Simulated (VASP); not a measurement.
A run of VASP 6.6.1:

INCAR

```
ALGO     = Normal         # electronic algorithm
EDIFF    = 1E-6           # SCF threshold, eV
ENCUT    = 520            # plane-wave cutoff, eV
GGA      = PS             # functional
GGA_COMPAT= F            
ISIF     = 2              # what is computed and relaxed
ISMEAR   = -1             # smearing method
ISPIN    = 2              # spin polarisation
ISYM     = -1           
KPAR     = 1            
LASPH    = T              # aspherical terms in the spheres
LCHARG   = F              # write CHGCAR
LORBIT   = 11             # projections on sites
LREAL    = Auto         
LWAVE    = F              # write WAVECAR
MAGMOM   = 0 0 0 0 0 0 0 0 0 0 0 0 0 0 0 0 0 0 0 0 0 0 0 0 0 0 0 0 0 0 0 0 0 0 0 0 0 0 0 0 0 0 0 0 0 0 0 0.375 0.375 0 0 0.375 0 0 0 0 0 0 0 0 0 0 0 0 0.375 0 0 0 0 0 0 0.375 0.375 0 0 0.375 0.375 0 0 0 0 0 0 0 0 0 0 0 0 0 0 0 0 0 # initial moments
NBANDS   = 245            # bands
NELECT   = 375.0        
NELM     = 200            # most SCF steps
PREC     = Accurate       # precision mode
SIGMA    = 0.05           # smearing width, eV
```

The input KPOINTS:

```
explicit points
1
Reciprocal
  0.25000000   0.25000000   0.25000000 1
```

POSCAR

```
Si23C24
1.0
    9.2342040000      0.0000000000      0.0000000000
    0.0000000000     10.6627400000      0.0000000000
    0.0000000000      0.0000000000     10.0759470000
Si C
46 48
Direct
    0.9992060000      0.9982870000      0.5011490000
    0.3332730000      0.9973560000      0.4983540000
    0.1654720000      0.2488470000      0.4993940000
    0.0000080000      0.5030830000      0.5021500000
    0.6673290000      0.9994360000      0.5012570000
    0.4989980000      0.2496090000      0.5000700000
    0.1659410000      0.7475330000      0.5013470000
    0.8329160000      0.2496040000      0.5001050000
    0.6650280000      0.5033610000      0.5027080000
    0.5012440000      0.7488510000      0.5014600000
    0.8335380000      0.7504630000      0.5006800000
    0.0011780000      0.1633440000      0.2523440000
    0.1676690000      0.4170750000      0.2505630000
    0.9996210000      0.6664840000      0.2503750000
    0.6666750000      0.1635490000      0.2519760000
    0.4981430000      0.4184390000      0.2512360000
    0.3336140000      0.6672290000      0.2499100000
    0.1645140000      0.9164680000      0.2518710000
    0.8334390000      0.4169660000      0.2501500000
    0.6673360000      0.6677870000      0.2508920000
    0.5026720000      0.9178120000      0.2523300000
    0.8336580000      0.9158720000      0.2505730000
    0.1663370000      0.0823180000      0.7485800000
    0.9994300000      0.3335720000      0.7485810000
    0.5001220000      0.0822750000      0.7489250000
    0.3330940000      0.3316740000      0.7478030000
    0.1657030000      0.5835550000      0.7487830000
    0.9996180000      0.8331390000      0.7504150000
    0.8333950000      0.0830700000      0.7500410000
    0.6669360000      0.3334930000      0.7489940000
    0.5010050000      0.5838650000      0.7495950000
    0.3331940000      0.8323840000      0.7493470000
    0.8333600000      0.5839010000      0.7508000000
    0.6671600000      0.8333050000      0.7504630000
    0.9998740000      0.9995360000      0.9995850000
    0.3334400000      0.0016170000      0.9977250000
    0.1669020000      0.2485050000      0.9965110000
    0.9993870000      0.4999710000      0.9992440000
    0.6670340000      0.9997870000      0.9997330000
    0.4988780000      0.2488650000      0.9969470000
    0.3330510000      0.4998170000      0.9982460000
    0.1660730000      0.7501420000      0.9995460000
    0.8333540000      0.2496330000      0.9991620000
    0.6668470000      0.5004420000      0.9998950000
    0.5007340000      0.7507360000      0.9996770000
    0.8333270000      0.7500670000      0.0002290000
    0.9993970000      0.9989220000      0.1870710000
    0.3334520000      0.9824430000      0.1809300000
    0.1481440000      0.2574480000      0.1787950000
    0.9987310000      0.5004080000      0.1860200000
    0.6677280000      0.9991800000      0.1871730000
    0.5188900000      0.2582650000      0.1793380000
    0.3328370000      0.5003190000      0.1873750000
    0.1659120000      0.7487560000      0.1861500000
    0.8336210000      0.2506630000      0.1866830000
    0.6668950000      0.5015560000      0.1870980000
    0.5002330000      0.7501430000      0.1862410000
    0.8333560000      0.7498590000      0.1875240000
    0.9994540000      0.9993530000      0.6876690000
    0.3331570000      0.9987040000      0.6872970000
    0.1657450000      0.2491410000      0.6872920000
    0.9991040000      0.5004190000      0.6879330000
    0.6670340000      0.9996170000      0.6876910000
    0.5005970000      0.2491280000      0.6879890000
    0.3339040000      0.4993680000      0.7053020000
    0.1659820000      0.7497400000      0.6879450000
    0.8331120000      0.2496680000      0.6869970000
    0.6673420000      0.5005060000      0.6884990000
    0.5006630000      0.7500280000      0.6881600000
    0.8332840000      0.7500170000      0.6877060000
    0.9985280000      0.1640340000      0.4385430000
    0.3328080000      0.1649530000      0.4531720000
    0.1483410000      0.4086430000      0.4325010000
    0.9990670000      0.6672040000      0.4379470000
    0.6673030000      0.1660720000      0.4384300000
    0.5156780000      0.4105340000      0.4341660000
    0.3344220000      0.6812490000      0.4323810000
    0.1658180000      0.9151470000      0.4384200000
    0.8328380000      0.4161140000      0.4377260000
    0.6678250000      0.6676040000      0.4381420000
    0.5017010000      0.9165450000      0.4387990000
    0.8331790000      0.9163220000      0.4381330000
    0.1661560000      0.0823970000      0.9364970000
    0.9986290000      0.3337820000      0.9361280000
    0.5005360000      0.0827230000      0.9368430000
    0.3329670000      0.3324240000      0.9377200000
    0.1660220000      0.5832890000      0.9383420000
    0.9997180000      0.8332520000      0.9380100000
    0.8333790000      0.0832390000      0.9380060000
    0.6673820000      0.3340070000      0.9373680000
    0.5004560000      0.5836630000      0.9391200000
    0.3333480000      0.8323140000      0.9377320000
    0.8332040000      0.5837300000      0.9381120000
    0.6671450000      0.8335690000      0.9380200000
```

Potentials or basis: VASP PAW PBE potentials, release 64 (Si, C).

Run with:

```bash
$ cat potpaw_PBE.64/Si/POTCAR potpaw_PBE.64/C/POTCAR > POTCAR
$ mpirun -np 4 vasp_std > vasp.out
```

Hardware: 4 MPI ranks on AMD EPYC 9R45 96-Core Processor (Zen 5), on a shared host.

Q: How long does it take, and how much memory?

A: Wall time 4.9 min on 4 MPI ranks on AMD EPYC 9R45 96-Core Processor (Zen 5), with other jobs on the host, peak memory 0.48 GiB a rank. Counts: scf iterations 25, k points 1.
